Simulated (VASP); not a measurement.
Write the native input for VASP 6.6.1 that does the following.

```yaml
Task: single point
Functional: PBE
Potentials_or_basis: VASP PAW PBE potentials, release 64 (C)
Cutoff: 520 eV
k_mesh: 18 × 18 × 4
Occupations: gaussian, width 0.05 eV
Spin: no spin polarisation
Dipole_correction: no
Further_INCAR_settings: ALGO = Normal; EDIFF = 1e-06; NBANDS = 36
```

The structure of C lies in POSCAR:

```
C
1.0
    2.5221000000      0.0000000000      0.0000000000
   -1.2610500000      2.1842026700      0.0000000000
    0.0000000000      0.0000000000     12.3557000000
C
12
Direct
    0.0000000000      0.0000000000      0.1875000000
    0.0000000000      0.0000000000      0.6875000000
    0.0000000000      0.0000000000      0.3125000000
    0.0000000000      0.0000000000      0.8125000000
    0.3333333300      0.6666666700      0.5208300000
    0.6666666700      0.3333333300      0.0208300000
    0.3333333300      0.6666666700      0.9791700000
    0.6666666700      0.3333333300      0.4791700000
    0.3333333300      0.6666666700      0.6458300000
    0.6666666700      0.3333333300      0.1458300000
    0.3333333300      0.6666666700      0.8541700000
    0.6666666700      0.3333333300      0.3541700000
```

One way to write it, as run:

INCAR

```
PREC     = Accurate       # precision mode
ENCUT    = 520            # plane-wave cutoff, eV
EDIFF    = 1E-6           # SCF threshold, eV
ISMEAR   = 0              # smearing method
SIGMA    = 0.05           # smearing width, eV
LREAL    = False          # projectors in reciprocal space
LASPH    = True           # aspherical terms in the spheres
NELM     = 80             # most SCF steps
ALGO     = Normal         # electronic algorithm
ISIF     = 2              # what is computed and relaxed
LWAVE    = False          # write WAVECAR
LCHARG   = False          # write CHGCAR
GGA      = PE             # functional
NBANDS   = 36             # bands
```

KPOINTS

```
regular mesh
0
Gamma
  18 18 4
```

Potentials or basis: VASP PAW PBE potentials, release 64 (C).

Command:

```bash
$ cat potpaw_PBE.64/C/POTCAR > POTCAR
$ mpirun -np 1 vasp_std > vasp.out
```

Results of the run:

The pressure is 2.7 GPa. The largest force is 0.332 eV/Å. The band gap on the k mesh is 4.36 eV (least direct gap 5.30 eV).

Caveat: the stress differs along the axes, from 0 to 8 GPa.

It took 3.6 min on 1 thread of Intel Xeon 8481C (shared host), peak memory 0.3 GiB.
